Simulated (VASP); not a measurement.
# Al4CoRu3 (Im-3m) in VASP: notebook

Runs on Al4CoRu3. Level: PBE. Tasks: single point, relaxation of cell and atoms.

Program: VASP 6.6.1. These are calculated values, not measurements. Logs are shortened: lines on timing, memory, paths and dates and some standing lists are left out, and cuts for length are marked.

**1. The cell of the first run**

The structure is cubic, space group Im-3m (No. 229). The conventional cell has a = 5.950 Å, b = 5.950 Å, c = 5.950 Å, α = 90.00°, β = 90.00°, γ = 90.00°. Within 3.4 Å of Al (site symmetry -3m) lie 2 Co at 2.58 Å and 6 Ru at 2.58 Å and 6 Al at 2.97 Å. Co (site symmetry m-3m) has 8 Al at 2.58 Å and 6 Ru at 2.97 Å within 3.4 Å. Within 3.4 Å of Ru (site symmetry 4/mmm) lie 8 Al at 2.58 Å and 2 Co at 2.97 Å and 4 Ru at 2.97 Å.

**2. Single point, PBE, collinear spin, ferromagnetic start**

INCAR

```
PREC = Accurate
ENCUT = 520
EDIFF = 1E-6
ISMEAR = 0
SIGMA = 0.1
LREAL = F
LASPH = T
NELM = 150
ALGO = Normal
ISIF = 2
LWAVE = F
LCHARG = F
ISPIN = 2
MAGMOM = 0 0 0 0 3 0 0 0
LORBIT = 11
LMAXMIX = 4
GGA = PE
NBANDS = 46
```

KPOINTS

```
regular mesh
0
Gamma
  4 4 4
```

POSCAR

```
Al4CoRu3
1.0
   -2.9749099148      2.9749099148      2.9749099148
    2.9749099148     -2.9749099148      2.9749099148
    2.9749099148      2.9749099148     -2.9749099148
Al Co Ru
4 1 3
Direct
    0.0000000000      0.5000000000      0.0000000000
    0.5000000000      0.5000000000      0.5000000000
    0.0000000000      0.0000000000      0.5000000000
    0.5000000000      0.0000000000      0.0000000000
    0.0000000000      0.0000000000      0.0000000000
    0.5000000000      0.0000000000      0.5000000000
    0.5000000000      0.5000000000      0.0000000000
    0.0000000000      0.5000000000      0.5000000000
```

Potentials or basis: VASP PAW PBE potentials, release 64 (Al, Co, Ru_pv).

Command:

```sh
> cat potpaw_PBE.64/Al/POTCAR potpaw_PBE.64/Co/POTCAR potpaw_PBE.64/Ru_pv/POTCAR > POTCAR
> mpirun -np 1 vasp_std > vasp.out
```

OUTCAR:

```text
PREC = Accurate
   ENCUT = 520
   EDIFF = 1E-6
   ISMEAR = 0
   LREAL = F
   LASPH = T
   NELM = 150
   ISIF = 2
   ISPIN = 2
   LORBIT = 11
   GGA = PE

 ion  position               nearest neighbor table
   1  0.000  0.500  0.000-   5 2.58   6 2.58   7 2.58   8 2.58   8 2.58   5 2.58   7 2.58   6 2.58
                             4 2.97   3 2.97   2 2.97   2 2.97   4 2.97   3 2.97
   2  0.500  0.500  0.500-   5 2.58   6 2.58   7 2.58   8 2.58   7 2.58   6 2.58   8 2.58   5 2.58
                             4 2.97   4 2.97   1 2.97   1 2.97   3 2.97   3 2.97
   3  0.000  0.000  0.500-   5 2.58   6 2.58   7 2.58   8 2.58   5 2.58   8 2.58   6 2.58   7 2.58
                             4 2.97   1 2.97   1 2.97   4 2.97   2 2.97   2 2.97
   4  0.500  0.000  0.000-   5 2.58   6 2.58   7 2.58   8 2.58   6 2.58   7 2.58   5 2.58   8 2.58
                             3 2.97   2 2.97   1 2.97   3 2.97   1 2.97   2 2.97
   5  0.000  0.000  0.000-   1 2.58   2 2.58   3 2.58   4 2.58   3 2.58   1 2.58   4 2.58   2 2.58
                             7 2.97   8 2.97   8 2.97   6 2.97   7 2.97   6 2.97
   6  0.500  0.000  0.500-   1 2.58   2 2.58   3 2.58   4 2.58   4 2.58   2 2.58   3 2.58   1 2.58
                             7 2.97   7 2.97   8 2.97   5 2.97   8 2.97   5 2.97
   7  0.500  0.500  0.000-   1 2.58   2 2.58   3 2.58   4 2.58   2 2.58   4 2.58   1 2.58   3 2.58
                             6 2.97   6 2.97   8 2.97   8 2.97   5 2.97   5 2.97
   8  0.000  0.500  0.500-   1 2.58   2 2.58   3 2.58   4 2.58   1 2.58   3 2.58   2 2.58   4 2.58
                             6 2.97   5 2.97   7 2.97   7 2.97   6 2.97   5 2.97

  LATTYP: Found a body centered cubic cell.
 ALAT       =     5.9498198296

  Lattice vectors:

 A1 = (  -2.9749099148,   2.9749099148,   2.9749099148)
 A2 = (   2.9749099148,  -2.9749099148,   2.9749099148)
 A3 = (   2.9749099148,   2.9749099148,  -2.9749099148)

Analysis of symmetry for initial positions (statically):
=====================================================================
 Subroutine PRICEL returns:
 Original cell was already a primitive cell.

 Routine SETGRP: Setting up the symmetry group for a
 body centered cubic supercell.

 Subroutine GETGRP returns: Found 48 space group operations
 (whereof 48 operations were pure point group operations)
 out of a pool of 48 trial point group operations.

The static configuration has the point symmetry O_h .

Analysis of symmetry for dynamics (positions and initial velocities):
=====================================================================
 Subroutine PRICEL returns:
 Original cell was already a primitive cell.

 Routine SETGRP: Setting up the symmetry group for a
 body centered cubic supercell.

 Subroutine GETGRP returns: Found 48 space group operations
 (whereof 48 operations were pure point group operations)
 out of a pool of 48 trial point group operations.

The dynamic configuration has the point symmetry O_h .

Analysis of structural, dynamic, and magnetic symmetry:
=====================================================================
 Subroutine PRICEL returns:
 Original cell was already a primitive cell.

 Routine SETGRP: Setting up the symmetry group for a
 body centered cubic supercell.

 Subroutine GETGRP returns: Found 48 space group operations
 (whereof 48 operations were pure point group operations)
 out of a pool of 48 trial point group operations.

The overall configuration has the point symmetry O_h .

 Subroutine INISYM returns: Found 48 space group operations
 (whereof 48 operations are pure point group operations),
 and found     1 'primitive' translations

----------------------------------------------------------------------------------------

                                     Primitive cell

  volume of cell :     105.3129

  direct lattice vectors                    reciprocal lattice vectors
    -2.974909915  2.974909915  2.974909915     0.000000000  0.168072316  0.168072316
     2.974909915 -2.974909915  2.974909915     0.168072316  0.000000000  0.168072316
[... 44 lines left out ...]
  ext. energy  EPLUGINS =         0.00000000
  ---------------------------------------------------
  free energy    TOTEN  =       -54.63267416 eV

  energy without entropy =      -54.58247400  energy(sigma->0) =      -54.60757408

 E-fermi :  10.3239     XC(G=0): -12.4043

 val. band max:       10.3229183717   @ k =   0.2500   0.2500   0.0000
 cond. band min:      10.3306011930   @ k =   0.5000   0.5000   0.2500
 fundamental gap:      0.0076828214
 Fermi energy:        10.3238649181

 spin component 1

 k-point     1 :       0.0000    0.0000    0.0000
  band No.  band energies     occupation
      1     -31.6228      1.00000
      2     -31.6228      1.00000
      3     -31.6228      1.00000
      4     -31.5403      1.00000
      5     -31.5403      1.00000
      6     -31.5403      1.00000
[... 357 lines left out ...]
     42      17.9343      0.00000
     43      18.0597      0.00000
 Fermi energy:        10.3238649181

 spin component 2

 k-point     1 :       0.0000    0.0000    0.0000
  band No.  band energies     occupation
      1     -31.5602      1.00000
      2     -31.5602      1.00000
      3     -31.5602      1.00000
      4     -31.4787      1.00000
      5     -31.4787      1.00000
      6     -31.4787      1.00000
[... 357 lines left out ...]
     42      17.9762      0.00000
     43      18.0562      0.00000
 [bands above 43 left out]

------------------------ aborting loop because EDIFF is reached ----------------------------------------

  FORCE on cell =-STRESS in cart. coord.  units (eV):
  Direction    XX          YY          ZZ          XY          YZ          ZX
  --------------------------------------------------------------------------------------
  -------------------------------------------------------------------------------------
  Total       -0.0370058     -0.0370058     -0.0370058      0.0000000      0.0000000      0.0000000
  in kB       -0.5629876     -0.5629876     -0.5629876      0.0000000      0.0000000      0.0000000
  external PRESSURE =      -0.5629876 kB  Pullay stress =       0.0000000 kB

 VOLUME and BASIS-vectors are now :
 -----------------------------------------------------------------------------
  energy-cutoff  :      520.00
  volume of cell :      105.31
      direct lattice vectors                 reciprocal lattice vectors
    -2.974909915  2.974909915  2.974909915     0.000000000  0.168072316  0.168072316
     2.974909915 -2.974909915  2.974909915     0.168072316  0.000000000  0.168072316
     2.974909915  2.974909915 -2.974909915     0.168072316  0.168072316  0.000000000

 POSITION                                       TOTAL-FORCE (eV/Angst)
 -----------------------------------------------------------------------------------
      1.48745     -1.48745      1.48745         0.000000      0.000000     -0.000000
      1.48745      1.48745      1.48745         0.000000      0.000000     -0.000000
      1.48745      1.48745     -1.48745        -0.000000     -0.000000     -0.000000
     -1.48745      1.48745      1.48745         0.000000     -0.000000     -0.000000
      0.00000      0.00000      0.00000         0.000000      0.000000     -0.000000
      0.00000      2.97491      0.00000        -0.000000     -0.000000      0.000000
      0.00000      0.00000      2.97491         0.000000      0.000000      0.000000
      2.97491      0.00000      0.00000        -0.000000     -0.000000     -0.000000
 -----------------------------------------------------------------------------------
    total drift:                               -0.000000     -0.000000      0.000000

  FREE ENERGIE OF THE ION-ELECTRON SYSTEM (eV)
  ---------------------------------------------------
  free  energy   TOTEN  =       -54.6326741550 eV

  energy  without entropy=      -54.5824740004  energy(sigma->0) =      -54.60757408

 total charge

# of ion       s       p       d       tot
------------------------------------------
    1        0.391   0.413   0.000   0.804
    2        0.391   0.413   0.000   0.804
    3        0.391   0.413   0.000   0.804
    4        0.391   0.413   0.000   0.804
    5        0.399   0.434   7.418   8.251
    6        0.337   6.245   6.231  12.813
    7        0.337   6.245   6.231  12.813
    8        0.337   6.245   6.231  12.813
--------------------------------------------------
tot          2.973  20.822  26.111  49.906

 magnetization (x)

# of ion       s       p       d       tot
------------------------------------------
    1       -0.001  -0.001   0.000  -0.002
    2       -0.001  -0.001   0.000  -0.002
    3       -0.001  -0.001   0.000  -0.002
    4       -0.001  -0.001   0.000  -0.002
    5        0.002   0.004   0.226   0.232
    6        0.001   0.003   0.082   0.086
    7        0.001   0.003   0.082   0.086
    8        0.001   0.003   0.082   0.086
--------------------------------------------------
tot          0.003   0.008   0.471   0.483
```

Run time: 2.1 min. Hardware: 1 thread of Intel Xeon Platinum 8259CL at 2.50GHz (Skylake/Cascade Lake), shared host; peak memory 0.32 GiB.

What came out:

```
Free energy                                           : -54.6327 eV
Pressure                                              : -0.1 GPa
Net moment                                            : 0.51 μB per cell
Site moments                                          : Al -0.00; Co +0.23; Ru +0.09 μB
Valence electrons inside the program's atomic spheres : Al 0.80; Co 8.25; Ru 12.81
```

Levels at points of the mesh, in eV from the Fermi level:
Spin up:
| k point | band 28 | band 29 | band 30 | band 31 | band 32 | band 33 | band 34 | band 35 |
| --- | --- | --- | --- | --- | --- | --- | --- | --- |
| (0.00, 0.00, 0.00) | -1.02 | -1.02 | -1.02 | -0.02 | -0.02 | -0.02 | 0.71 | 0.71 |
| (0.50, 0.00, 0.00) | -0.79 | -0.78 | -0.64 | -0.52 | 0.47 | 0.51 | 1.33 | 2.46 |
| (0.50, 0.50, 0.50) | 0.16 | 0.16 | 0.16 | 0.73 | 0.73 | 2.05 | 2.05 | 2.16 |
Spin down:
```
           k point  band 27  band 28  band 29  band 30  band 31  band 32  band 33  band 34
(0.00, 0.00, 0.00)    -1.12    -0.87    -0.87    -0.87     0.09     0.09     0.09     0.87
(0.50, 0.00, 0.00)    -0.84    -0.73    -0.62    -0.47    -0.46     0.50     0.58     1.46
(0.50, 0.50, 0.50)    -1.17     0.28     0.28     0.28     0.91     0.91     2.11     2.11
```

Caveat: the k points lie up to 0.37 Å⁻¹ apart.

**3. Single point, PBE**

INCAR

```
ALGO = Fast ; EDIFF = 1E-6
ENCUT = 520 ; GGA = PE
ISIF = 2 ; ISMEAR = 0
LASPH = T ; LCHARG = F
LREAL = F ; LWAVE = F
NBANDS = 42 ; NELM = 60
PREC = Accurate ; SIGMA = 0.1
```

KPOINTS

```
k-points
0
Gamma
  10 10 10
```

Edit POSCAR of step 2 so:

```diff
@@ -2,5 +2,5 @@
 1.0
-   -2.9749099148      2.9749099148      2.9749099148
-    2.9749099148     -2.9749099148      2.9749099148
-    2.9749099148      2.9749099148     -2.9749099148
+   -2.9731653958      2.9731653958      2.9731653958
+    2.9731653958     -2.9731653958      2.9731653958
+    2.9731653958      2.9731653958     -2.9731653958
 Al Co Ru
```

Potentials or basis: VASP PAW PBE potentials, release 64 (Al, Co, Ru_pv).

Command:

```sh
> cat potpaw_PBE.64/Al/POTCAR potpaw_PBE.64/Co/POTCAR potpaw_PBE.64/Ru_pv/POTCAR > POTCAR
> mpirun -np 1 vasp_std > vasp.out
```

Run time: 4.1 min. Hardware: 1 thread of Intel Xeon Platinum 8259CL at 2.50GHz (Skylake/Cascade Lake), shared host; peak memory 0.36 GiB.

Results (log left out):

| Property | Result |
| --- | --- |
| Free energy | -54.7788 eV |
| Pressure | 0.0 GPa |
| Band gap on the k mesh | zero (an odd number of electrons rules out a gap without spin polarisation) |

Levels at points of the mesh, in eV from the Fermi level:
| k point | band 29 | band 30 | band 31 | band 32 | band 33 | band 34 | band 35 | band 36 |
| --- | --- | --- | --- | --- | --- | --- | --- | --- |
| (0.00, 0.00, 0.00) | -0.97 | -0.97 | 0.02 | 0.02 | 0.02 | 0.77 | 0.77 | 1.63 |
| (0.50, 0.00, 0.00) | -0.73 | -0.58 | -0.50 | 0.47 | 0.53 | 1.37 | 2.48 | 2.85 |
| (0.50, 0.50, 0.50) | 0.21 | 0.21 | 0.79 | 0.79 | 2.08 | 2.08 | 2.18 | 2.86 |

Caveat: the run has no spin polarisation. Spin polarisation is off, so any magnetic state and its effect on volume and gap are missing.

**4. Single point, PBE, collinear spin, ferromagnetic start**

This run uses another cell than the first one, of 14.13 Å³/atom.

INCAR

```
PREC = Accurate ; ENCUT = 520
EDIFF = 1E-6 ; ISMEAR = 0
SIGMA = 0.1 ; LREAL = F
LASPH = T ; NELM = 150
ALGO = Normal ; ISIF = 2
LWAVE = F ; LCHARG = F
ISPIN = 2 ; MAGMOM = 0 0 0 0 3 0 0 0
LORBIT = 11 ; LMAXMIX = 4
GGA = PE ; NBANDS = 46
```

KPOINTS

```
Automatic mesh
0
Gamma
  4 4 4
```

Edit POSCAR of step 3 so:

```diff
@@ -2,5 +2,5 @@
 1.0
-   -2.9731653958      2.9731653958      2.9731653958
-    2.9731653958     -2.9731653958      2.9731653958
-    2.9731653958      2.9731653958     -2.9731653958
+   -3.0461019400      3.0461019400      3.0461019400
+    3.0461019400     -3.0461019400      3.0461019400
+    3.0461019400      3.0461019400     -3.0461019400
 Al Co Ru
```

Command:

```sh
> cat potpaw_PBE.64/Al/POTCAR potpaw_PBE.64/Co/POTCAR potpaw_PBE.64/Ru_pv/POTCAR > POTCAR
> mpirun -np 1 vasp_std > vasp.out
```

Run time: 1.8 min. Hardware: 1 thread of Intel Xeon Platinum 8259CL at 2.50GHz (Skylake/Cascade Lake), shared host; peak memory 0.32 GiB.

It converged, with:

- Free energy: -54.3282 eV
- Pressure: -11.9 GPa
- Net moment: 0.86 μB per cell
- Site moments: Al -0.00; Co +0.42; Ru +0.14 μB
- Valence electrons inside the program's atomic spheres: Al 0.77; Co 8.14; Ru 12.69

Levels at points of the mesh, in eV from the Fermi level:
Spin up:
```csv
k point,band 29,band 30,band 31,band 32,band 33,band 34
"(0.00, 0.00, 0.00)",-1.00,-1.00,-0.07,-0.07,-0.07,0.55
"(0.50, 0.00, 0.00)",-0.75,-0.67,-0.50,0.41,0.42,1.11
"(0.50, 0.50, 0.50)",0.08,0.08,0.55,0.55,1.80,1.80
```
Spin down:
```
           k point  band 27  band 28  band 29  band 30  band 31  band 32  band 33  band 34
(0.00, 0.00, 0.00)    -0.99    -0.74    -0.74    -0.74     0.11     0.11     0.11     0.83
(0.50, 0.00, 0.00)    -0.71    -0.65    -0.52    -0.39    -0.37     0.47     0.53     1.34
(0.50, 0.50, 0.50)    -1.02     0.28     0.28     0.28     0.86     0.86     1.89     1.89
```

Caveat: the k points lie up to 0.36 Å⁻¹ apart.

**5. Relaxation of cell and atoms, PBE, collinear spin, ferromagnetic start**

This run uses another cell than the first one, of 14.13 Å³/atom.

INCAR

```
PREC     = Accurate       # precision mode
ENCUT    = 600            # plane-wave cutoff, eV
EDIFF    = 1E-6           # SCF threshold, eV
ISMEAR   = 0              # smearing method
SIGMA    = 0.1            # smearing width, eV
LREAL    = False          # projectors in reciprocal space
LASPH    = True           # aspherical terms in the spheres
NELM     = 150            # most SCF steps
ALGO     = Normal         # electronic algorithm
ISIF     = 3              # what is computed and relaxed
LWAVE    = False          # write WAVECAR
LCHARG   = False          # write CHGCAR
ISPIN    = 2              # spin polarisation
MAGMOM   = 0 0 0 0 3 0 0 0 # initial moments
LORBIT   = 11             # projections on sites
LMAXMIX  = 4              # l up to which the mixer works
GGA      = PE             # functional
IBRION   = 2              # ionic algorithm
NSW      = 90             # ionic steps
EDIFFG   = -0.04          # ionic threshold
```

KPOINTS

```
regular mesh
0
Gamma
  4 4 4
```

POSCAR is that of step 4.

Command:

```sh
> cat potpaw_PBE.64/Al/POTCAR potpaw_PBE.64/Co/POTCAR potpaw_PBE.64/Ru_pv/POTCAR > POTCAR
> mpirun -np 1 vasp_std > vasp.out
```

It took 5.1 min on 1 thread of Intel Xeon Platinum 8259CL at 2.50GHz (Skylake/Cascade Lake), shared host; peak memory 0.36 GiB.

Results (log left out):

- Free energy: -54.6353 eV
- Relaxed volume: 13.18 Å³/atom
- Relaxed cell: a = 5.154 Å, b = 5.154 Å, c = 5.154 Å, α = 109.47°, β = 109.47°, γ = 109.47°
- Space group after relaxing (to 0.1 Å): Im-3m (No. 229)
- Energy gained by relaxing: 38.4 meV/atom
- Ionic steps: 3
- Pressure after relaxing: -0.3 GPa
- Net moment: 0.03 μB per cell
- Valence electrons inside the program's atomic spheres: Al 0.80; Co 8.25; Ru 12.81

The path:
| step | energy change (eV) | largest force (eV/Å) | pressure (GPa) | volume (Å³) |
| --- | --- | --- | --- | --- |
| 1 | 0.0000 | 0.0000 | -11.87 | 113.06 |
| 2 | 0.1783 | 0.0000 | 19.72 | 96.77 |
| 3 | -0.3074 | 0.0000 | -0.28 | 105.42 |

Final structure:
```
Al Co Ru
1.0
    -2.97590    2.97590    2.97590
     2.97590   -2.97590    2.97590
     2.97590    2.97590   -2.97590
Al Co Ru
4 1 3
Direct
  0.00000 0.50000 0.00000
  0.50000 0.50000 0.50000
  0.00000 0.00000 0.50000
  0.50000 0.00000 0.00000
  0.00000 0.00000 0.00000
  0.50000 0.00000 0.50000
  0.50000 0.50000 0.00000
  0.00000 0.50000 0.50000
```

Levels at points of the mesh, in eV from the Fermi level:
Spin up:
| k point | band 28 | band 29 | band 30 | band 31 | band 32 | band 33 |
| --- | --- | --- | --- | --- | --- | --- |
| (0.00, 0.00, 0.00) | -0.94 | -0.94 | -0.94 | 0.04 | 0.04 | 0.04 |
| (0.50, 0.00, 0.00) | -0.76 | -0.70 | -0.55 | -0.49 | 0.49 | 0.54 |
| (0.50, 0.50, 0.50) | 0.22 | 0.22 | 0.22 | 0.82 | 0.82 | 2.08 |
Spin down:
```csv
k point,band 26,band 27,band 28,band 29,band 30,band 31,band 32,band 33,band 34,band 35
"(0.00, 0.00, 0.00)",-1.15,-1.15,-0.93,-0.93,-0.93,0.04,0.04,0.04,0.80,0.80
"(0.50, 0.00, 0.00)",-1.04,-0.91,-0.75,-0.69,-0.54,-0.49,0.49,0.55,1.40,2.48
"(0.50, 0.50, 0.50)",-1.22,-1.22,0.23,0.23,0.23,0.83,0.83,2.08,2.08,2.19
```

Caveat: the k points lie up to 0.37 Å⁻¹ apart in the final cell; the moments typed at the start vanished in this run.

**6. Overview**

```tsv
spin	cell	k mesh	gap on the mesh (eV)	pressure (GPa)	moment (μB)
collinear, ferromagnetic start	a = 5.153 Å, angles 109.5°, 8 atoms	4 × 4 × 4	none	-0.1	0.51
off	a = 5.150 Å, angles 109.5°, 8 atoms	10 × 10 × 10	none	0.0	-
collinear, ferromagnetic start	a = 5.276 Å, angles 109.5°, 8 atoms	4 × 4 × 4	none	-11.9	0.86
```

Alike in all rows: task single point; level PBE; potentials or basis VASP PAW PBE potentials, release 64 (Al, Co, Ru_pv); cutoff (eV) 520; smearing gaussian 0.1 eV.

Caveats: some runs use coarse meshes.

Absolute energies hang on the potentials; compare differences alone.
